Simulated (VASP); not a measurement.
Crystal: BiS.

```
Bi S
1.0
     2.10927    1.21779    3.50049
    -2.10927    1.21779    3.50049
     0.00000   -2.43558    3.50049
Bi S
1 1
Direct
  0.00000 0.00000 0.00000
  0.50000 0.50000 0.50000
```

| Item | Value |
| --- | --- |
| Program | VASP 6.6.1 |
| Task | relaxation of cell and atoms |
| Functional | HSE06 |
| Potentials or basis | VASP PAW PBE potentials, release 64 (Bi_d, S) |
| Cutoff | 600 eV |
| k mesh | 4 × 4 × 4 |
| Occupations | fermi-dirac, width 0.05 eV |
| Spin | no spin polarisation |

At the start: pressure -3.4 GPa; volume 26.97 Å³/atom.

Question: Where does the relaxation end?

Answer: Over 8 steps the energy falls by 15.2 meV/atom and the volume is 25.57 Å³/atom (-5.2 %); space group Fm-3m (No. 225, to 0.1 Å) before, R-3m (No. 166, to 0.1 Å).

Step by step:
| step | energy change (eV) | largest force (eV/Å) | pressure (GPa) | volume (Å³) |
| --- | --- | --- | --- | --- |
| 1 | 0.0000 | 0.0000 | -3.35 | 53.95 |
| 2 | -0.0194 | 0.0000 | 2.33 | 49.66 |
| 3 | -0.0303 | 0.0000 | 0.00 | 51.20 |
| 4 | -0.0302 | 0.0000 | -0.07 | 51.25 |
| 5 | -0.0303 | 0.0000 | -0.08 | 51.25 |
| 6 | -0.0303 | 0.0000 | -0.08 | 51.24 |
| 7 | -0.0303 | 0.0000 | -0.07 | 51.22 |
| 8 | -0.0303 | 0.0000 | 0.05 | 51.14 |

Final structure:
```
Bi S
1.0
     2.06781    1.19385    3.45258
    -2.06781    1.19385    3.45258
     0.00000   -2.38770    3.45258
Bi S
1 1
Direct
  0.00000 0.00000 0.00000
  0.50000 0.50000 0.50000
```

Caveat: the k points lie up to 0.46 Å⁻¹ apart in the final cell, too coarse for converged energies and pressures of a metal; the PAW data sets were made with another functional, which shifts forces and pressure a little; an odd number of electrons without spin polarisation forces a metal; a magnetic or distorted state may lie lower.

The HSE06 cell relaxation behind this (2 atoms in its input) took 95 min of wall time on one MPI rank of AMD EPYC 9R45 (Zen 5). Launch command: `mpirun -np 1 vasp_std > vasp.out`. The host was shared, so the time is rough.
